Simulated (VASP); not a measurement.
Set up this calculation in VASP 6.6.1, as the native input.

```
Task                   : single point
Functional             : r2SCAN
Potentials or basis    : VASP PAW PBE potentials, release 64 (Nb_sv, As)
Cutoff                 : 520 eV
k mesh                 : 10 × 10 × 10
Occupations            : fermi-dirac, width 0.02 eV
Spin                   : no spin polarisation
Dipole correction      : no
Further INCAR settings : ALGO = Normal; EDIFF = 1e-06; NBANDS = 26
```

The system is NbAs.

```
Nb As
1.0
    -1.72839    1.72839    5.88984
     1.72839   -1.72839    5.88984
     1.72839    1.72839   -5.88984
Nb As
2 2
Direct
  0.99916 0.99916 0.00000
  0.74916 0.24916 0.50000
  0.41684 0.41684 0.00000
  0.16684 0.66684 0.50000
```

These files were run (other wordings do the same):

POSCAR

```
NbAs
1.0
   -1.7283947546      1.7283947546      5.8898439205
    1.7283947546     -1.7283947546      5.8898439205
    1.7283947546      1.7283947546     -5.8898439205
Nb As
2 2
Direct
   -0.0008403943     -0.0008403943      0.0000000000
    0.7491596057      0.2491596057      0.5000000000
    0.4168403943      0.4168403943      0.0000000000
    0.1668403943      0.6668403943      0.5000000000
```

INCAR.step1

```
ALGO = Normal
EDIFF = 1E-4
ENCUT = 520
GGA = PE
ISMEAR = -1
LASPH = True
LCHARG = False
LREAL = False
LWAVE = True
NBANDS = 26
NELM = 80
PREC = Accurate
SIGMA = 0.02
```

INCAR.step2

```
ALGO = Normal
EDIFF = 1E-6
ENCUT = 520
ISIF = 2
ISMEAR = -1
ISTART = 1
LASPH = True
LCHARG = True
LELF = True
LMIXTAU = True
LREAL = False
LVHAR = True
LWAVE = False
METAGGA = R2SCAN
NBANDS = 26
NELM = 80
PREC = Accurate
SIGMA = 0.02
```

KPOINTS

```
k-points
0
Gamma
  10 10 10
```

Potentials or basis: VASP PAW PBE potentials, release 64 (Nb_sv, As).

Command:

```bash
$ cat potpaw_PBE.64/Nb_sv/POTCAR potpaw_PBE.64/As/POTCAR > POTCAR
$ cp INCAR.step1 INCAR
$ mpirun -np 1 vasp_std > vasp.out
$ cp INCAR.step2 INCAR
$ mpirun -np 1 vasp_std > vasp.out
```

Results of the run:

```yaml
Pressure: -0.1 GPa
Band_gap_on_the_k_mesh: zero (bands 18 and 19 overlap by 0.03 eV)
```

Caveat: the PAW data sets were made with another functional, which shifts forces and pressure a little.

Wall time 26 min on 1 thread of Intel(R) Xeon(R) Platinum 8375C CPU @ 2.90GHz (Ice Lake), with other jobs on the host, peak memory 0.46 GiB.
